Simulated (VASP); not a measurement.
Input of a VASP 6.6.1 run:

INCAR

```
SYSTEM = AlCo
ALGO = Normal
EDIFF = 1E-6
EDIFFG = -0.005
ENCUT = 600
GGA = PE
IBRION = 2
ISIF = 3
ISMEAR = -1
LASPH = .TRUE.
LCHARG = .FALSE.
LREAL = .FALSE.
LWAVE = .FALSE.
NELM = 100
NSW = 32
PREC = Accurate
PSTRESS = 0.3
SIGMA = 0.1
```

File KPOINTS:

```
k-points
0
G
  14 14 12
  0 0 0
```

File POSCAR:

```
AlCo
1.0
    2.7289884087      0.0000000000      0.0000000000
   -1.3644942044      2.3633732886      0.0000000000
    0.0000000000      0.0000000000      3.7883646673
Co Al
1 1
Direct
    0.0000000000      0.0000000000      0.0000000000
    0.3333333333      0.6666666667      0.5000000000
```

Potentials or basis: VASP PAW PBE potentials, release 64 (Co, Al).

The run is started by

```sh
$ cat potpaw_PBE.64/Co/POTCAR potpaw_PBE.64/Al/POTCAR > POTCAR
$ mpirun -np 1 vasp_std > vasp.out
```

Q: What does it give for the band gap on the k mesh?

A: Zero (bands 6 and 7 overlap by 1.57 eV).

Final structure:
```yaml
crystal:
  lattice:
    - [2.73092, 0.00000, 0.00000]
    - [-1.36546, 2.36504, 0.00000]
    - [0.00000, 0.00000, 3.78289]
  atoms:
    - { symbol: Co, position: [0.00000, 0.00000, 0.00000] }
    - { symbol: Al, position: [0.33333, 0.66667, 0.50000] }
```

Caveat: the cell is relaxed towards a set pressure, so the run minimises the enthalpy, not the energy; the run has no spin polarisation. Spin polarisation is off, so any magnetic state and its effect on volume and gap are missing.

The PBE cell relaxation behind this (2 atoms in its input) took 81 s (wall time) on one MPI rank of AMD EPYC 9R45 (Zen 5). The host was shared, so the time is rough.
